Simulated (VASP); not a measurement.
# FeC3 (Pm-3m) in VASP: further runs, part 2 of 2

VASP 6.6.1.

### Step 5. Relaxation of cell and atoms, PBE, collinear spin, ferromagnetic start

This run uses another cell than the first one, of 8.21 Å³/atom.

INCAR

```
SYSTEM = FeC3
ALGO     = Normal         ! electronic algorithm
EDIFF    = 1E-6           ! SCF threshold, eV
EDIFFG   = -0.04          ! ionic threshold
ENCUT    = 600            ! plane-wave cutoff, eV
GGA      = PE             ! functional
IBRION   = 2              ! ionic algorithm
ISIF     = 3              ! what is computed and relaxed
ISMEAR   = 0              ! smearing method
ISPIN    = 2              ! spin polarisation
LASPH    = .TRUE.         ! aspherical terms in the spheres
LCHARG   = .FALSE.        ! write CHGCAR
LMAXMIX  = 4              ! l up to which the mixer works
LORBIT   = 11             ! projections on sites
LREAL    = .FALSE.        ! projectors in reciprocal space
LWAVE    = .FALSE.        ! write WAVECAR
MAGMOM   = 2.42 0 0 0     ! initial moments
NELM     = 150            ! most SCF steps
NSW      = 90             ! ionic steps
PREC     = Accurate       ! precision mode
SIGMA    = 0.1            ! smearing width, eV
```

KPOINTS

```
k-points
0
G
  6 6 6
  0 0 0
```

POSCAR

```
FeC3
1.0
    3.2021332588      0.0000000000      0.0000000000
    0.0000000000      3.2021332588      0.0000000000
    0.0000000000      0.0000000000      3.2021332588
Fe C
1 3
Direct
    0.0000000000      0.0000000000      0.0000000000
    0.0000000000      0.5000000000      0.5000000000
    0.5000000000      0.0000000000      0.5000000000
    0.5000000000      0.5000000000      0.0000000000
```

Launch:

```console
$ cat potpaw_PBE.64/Fe/POTCAR potpaw_PBE.64/C/POTCAR > POTCAR
$ mpirun -np 1 vasp_std > vasp.out
```

It took 70 s on 1 thread of Intel Xeon 6975P-C (Granite Rapids), shared host; peak memory 0.19 GiB.

Results (log left out):

```
Free energy                                           : -24.5500 eV
Relaxed volume                                        : 7.36 Å³/atom
Relaxed cell                                          : a = 3.088 Å, b = 3.088 Å, c = 3.088 Å, α = 90.00°, β = 90.00°, γ = 90.00°
Space group after relaxing (to 0.1 Å)                 : Pm-3m (No. 221)
Energy gained by relaxing                             : 36.8 meV/atom
Ionic steps                                           : 3
Pressure after relaxing                               : 0.3 GPa
Net moment                                            : 0.65 μB per cell
Site moments                                          : Fe +0.65; C -0.00 μB
Valence electrons inside the program's atomic spheres : Fe 7.48; C 2.16
```

The path:
| step | energy change (eV) | largest force (eV/Å) | pressure (GPa) | volume (Å³) |
| --- | --- | --- | --- | --- |
| 1 | 0.0000 | 0.0000 | -11.02 | 32.83 |
| 2 | -0.1376 | 0.0000 | -4.28 | 30.22 |
| 3 | -0.1472 | 0.0000 | 0.33 | 29.45 |

Final structure:
```cif
data_structure
_symmetry_space_group_name_H-M 'P 1'
_symmetry_Int_Tables_number 1
_cell_length_a 3.0882
_cell_length_b 3.0882
_cell_length_c 3.0882
_cell_angle_alpha 90.000
_cell_angle_beta 90.000
_cell_angle_gamma 90.000
_cell_volume 29.45
loop_
_atom_site_label
_atom_site_type_symbol
_atom_site_fract_x
_atom_site_fract_y
_atom_site_fract_z
_atom_site_occupancy
Fe1 Fe 0.00000 0.00000 0.00000 1
C1 C 0.00000 0.50000 0.50000 1
C2 C 0.50000 0.00000 0.50000 1
C3 C 0.50000 0.50000 0.00000 1
```

Levels at points of the mesh, in eV from the Fermi level:
Spin up:
```
           k point  band 8  band 9  band 10  band 11  band 12  band 13
(0.00, 0.00, 0.00)   -1.87   -1.87     0.10     0.10     1.55     1.55
(0.50, 0.00, 0.00)   -1.51   -1.50    -1.50     0.59     0.59     0.94
(0.50, 0.50, 0.00)   -1.37   -0.83    -0.74     0.63     0.63     0.72
(0.50, 0.50, 0.50)   -1.06   -1.06     0.13     0.13     0.13     4.27
```
Spin down:
| k point | band 8 | band 9 | band 10 | band 11 | band 12 | band 13 |
| --- | --- | --- | --- | --- | --- | --- |
| (0.00, 0.00, 0.00) | -1.14 | -1.14 | 0.47 | 0.47 | 1.51 | 1.51 |
| (0.50, 0.00, 0.00) | -1.51 | -1.13 | -1.03 | 0.99 | 1.08 | 1.08 |
| (0.50, 0.50, 0.00) | -0.92 | -0.77 | -0.29 | 0.61 | 0.61 | 1.23 |
| (0.50, 0.50, 0.50) | -0.57 | -0.57 | 0.86 | 0.86 | 0.86 | 4.45 |

### Step 6. Relaxation of cell and atoms, PBE

INCAR

```
SYSTEM = FeC3
  PREC = Accurate
  ENCUT = 600
  EDIFF = 1E-6
  ISMEAR = 0
  SIGMA = 0.1
  LREAL = .FALSE.
  LASPH = .TRUE.
  NELM = 60
  ALGO = Normal
  ISIF = 3
  LWAVE = .FALSE.
  LCHARG = .FALSE.
  GGA = PE
  IBRION = 2
  NSW = 100
  EDIFFG = -0.01
```

KPOINTS

```
Automatic mesh
0
G
  16 16 16
  0 0 0
```

POSCAR

```
FeC3
1.0
    3.0792856682      0.0000000000      0.0000000000
    0.0000000000      3.0792856682      0.0000000000
    0.0000000000      0.0000000000      3.0792856682
Fe C
1 3
Direct
    0.0000000000      0.0000000000      0.0000000000
    0.0000000000      0.5000000000      0.5000000000
    0.5000000000      0.0000000000      0.5000000000
    0.5000000000      0.5000000000      0.0000000000
```

Potentials or basis: VASP PAW PBE potentials, release 64 (Fe, C).

Launch:

```console
$ cat potpaw_PBE.64/Fe/POTCAR potpaw_PBE.64/C/POTCAR > POTCAR
$ mpirun -np 1 vasp_std > vasp.out
```

OUTCAR:

```text
SYSTEM = FeC3
   PREC = Accurate
   ENCUT = 600
   EDIFF = 1E-6
   ISMEAR = 0
   LREAL = .FALSE.
   LASPH = .TRUE.
   NELM = 60
   ISIF = 3
   GGA = PE
   IBRION = 2
   NSW = 100
   EDIFFG = -0.01

 ion  position               nearest neighbor table
   1  0.000  0.000  0.000-   2 2.18   3 2.18   4 2.18   2 2.18   3 2.18   2 2.18   4 2.18   2 2.18
                             3 2.18   4 2.18   3 2.18   4 2.18
   2  0.000  0.500  0.500-   1 2.18   1 2.18   1 2.18   1 2.18
   3  0.500  0.000  0.500-   1 2.18   1 2.18   1 2.18   1 2.18
   4  0.500  0.500  0.000-   1 2.18   1 2.18   1 2.18   1 2.18

  LATTYP: Found a simple cubic cell.
 ALAT       =     3.0792856682

  Lattice vectors:

 A1 = (   3.0792856682,   0.0000000000,   0.0000000000)
 A2 = (   0.0000000000,   3.0792856682,   0.0000000000)
 A3 = (   0.0000000000,   0.0000000000,   3.0792856682)

Analysis of symmetry for initial positions (statically):
[... 280 lines left out ...]
      7       7.2744      2.00000
      8       7.2744      2.00000
      9       7.2744      2.00000
     10       9.0727      0.00017
     11       9.0727      0.00017
     12      10.2559      0.00000
     13      10.2559      0.00000
     14      10.2559      0.00000
[... 377 lines left out ...]
      1      -6.5418      2.00000
      2      -5.0698      2.00000
      3       1.3928      2.00000
      4       3.1054      2.00000
      5       3.3583      2.00000
      6       5.1127      2.00000
      7       6.0970      2.00000
      8       6.8465      2.00000
      9       7.5239      2.00000
     10       8.5664      1.99933
     11       8.7129      1.81677
     12       9.4507      0.00000
     13      11.0364      0.00000
     14      11.0958      0.00000

 [... further k-points ...]

------------------------ aborting loop because EDIFF is reached ----------------------------------------

  FORCE on cell =-STRESS in cart. coord.  units (eV):
  Direction    XX          YY          ZZ          XY          YZ          ZX
  --------------------------------------------------------------------------------------
  -------------------------------------------------------------------------------------
  Total        0.0002136      0.0002136      0.0002136     -0.0000000     -0.0000000     -0.0000000
  in kB        0.0116691      0.0116691      0.0116691     -0.0000000     -0.0000000     -0.0000000
  external PRESSURE =       0.0116691 kB  Pullay stress =       0.0000000 kB
[... 19 lines left out ...]
  FREE ENERGIE OF THE ION-ELECTRON SYSTEM (eV)
  ---------------------------------------------------
  free  energy   TOTEN  =       -24.5557555102 eV

  energy  without entropy=      -24.5438542072  energy(sigma->0) =      -24.54980486

 reached required accuracy - stopping structural energy minimisation
```

Run time: 74 s. Hardware: 1 thread of Intel Xeon 6975P-C (Granite Rapids), shared host; peak memory 0.23 GiB.

What came out:

* Free energy: -24.5558 eV
* Relaxed volume: 7.33 Å³/atom
* Relaxed cell: a = 3.084 Å, b = 3.084 Å, c = 3.084 Å, α = 90.00°, β = 90.00°, γ = 90.00°
* Space group after relaxing (to 0.1 Å): Pm-3m (No. 221)
* Energy gained by relaxing: 0.1 meV/atom
* Ionic steps: 3
* Pressure after relaxing: 0.0 GPa
* Band gap on the k mesh: zero (bands 10 and 11 overlap by 0.99 eV)

The path:
| step | energy change (eV) | largest force (eV/Å) | pressure (GPa) | volume (Å³) |
| --- | --- | --- | --- | --- |
| 1 | 0.0000 | 0.0000 | 1.00 | 29.20 |
| 2 | -0.0003 | 0.0000 | -0.57 | 29.39 |
| 3 | -0.0004 | 0.0000 | 0.00 | 29.32 |

Final structure:
```
Fe C
1.0
     3.08360    0.00000    0.00000
     0.00000    3.08360    0.00000
     0.00000    0.00000    3.08360
Fe C
1 3
Direct
  0.00000 0.00000 0.00000
  0.00000 0.50000 0.50000
  0.50000 0.00000 0.50000
  0.50000 0.50000 0.00000
```

Levels at points of the mesh, in eV from the Fermi level:
```tsv
k point	band 7	band 8	band 9	band 10	band 11	band 12	band 13	band 14
(0.00, 0.00, 0.00)	-1.53	-1.53	-1.53	0.27	0.27	1.45	1.45	1.45
(0.50, 0.00, 0.00)	-1.59	-1.59	-1.43	-1.35	0.78	0.78	0.87	1.74
(0.50, 0.50, 0.00)	-1.74	-1.17	-0.92	-0.53	0.56	0.56	0.93	3.23
(0.50, 0.50, 0.50)	-7.35	-0.83	-0.83	0.47	0.47	0.47	4.33	5.65
```

Caveat: the run has no spin polarisation.

### Step 7. Overview

| task | spin | cell | k mesh | cutoff (eV) | gap on the mesh (eV) | pressure (GPa) | moment (μB) | relaxed volume (Å³/atom) |
| --- | --- | --- | --- | --- | --- | --- | --- | --- |
| single point | collinear, ferromagnetic start | a = 3.079 Å, 4 atoms | 6 × 6 × 6 | 520 | none | 2.7 | 0.66 | - |
| single point | collinear, ferromagnetic start | a = 3.202 Å, 4 atoms | 6 × 6 × 6 | 520 | none | -10.8 | 2.27 | - |
| single point | off | a = 3.080 Å, 4 atoms | 16 × 16 × 16 | 520 | none | 1.0 | - | - |
| relaxation of cell and atoms | collinear, ferromagnetic start | relaxed from a = 3.202 Å, 4 atoms | 6 × 6 × 6 | 600 | none | 0.3 | 0.65 | 7.36 |
| relaxation of cell and atoms | off | relaxed from a = 3.079 Å, 4 atoms | 16 × 16 × 16 | 600 | none | 0.0 | - | 7.33 |

Alike in all rows: level PBE; potentials or basis VASP PAW PBE potentials, release 64 (Fe, C); smearing gaussian 0.1 eV.

Caveats: the cell stands under tension (at least some runs).

Absolute energies hang on the potentials; compare differences alone.
